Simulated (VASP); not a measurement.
Runs of VASP 6.6.1 on Ta. The structure is cubic, space group Im-3m (No. 229). The conventional cell has a = 3.303 Å, b = 3.303 Å, c = 3.303 Å, α = 90.00°, β = 90.00°, γ = 90.00°. Ta (site symmetry m-3m) has 14 Ta at 2.86 to 3.30 Å within 3.8 Å. 

```csv
spin,fixed moment (μB),pressure (GPa),moment (μB)
collinear,0.75,5.8,0.75
off,-,2.5,-
collinear,0.1,2.6,0.10
collinear,0.2,(a),0.20
```

Alike in all rows: task single point; level PBE; potentials or basis VASP PAW PBE potentials, release 64 (Ta_pv); cell as given; k mesh 12 × 12 × 12; cutoff (eV) 500; smearing fermi-dirac 0.05 eV.

Question: Fill in the values left out.

Answer: (a) 3.0.

Caveats: the total moment is fixed, so each spin has its own Fermi level and the state may be an excited one (at least some runs); the cell stands under pressure (at least some runs).

Run times: 4 timed runs behind this (PBE single point) took 16 to 37 s of wall time each, on one MPI rank of Intel Xeon 8481C. Launch command: `mpirun -np 1 vasp_std > vasp.out`. The hosts were shared with other jobs, which can slow a run.
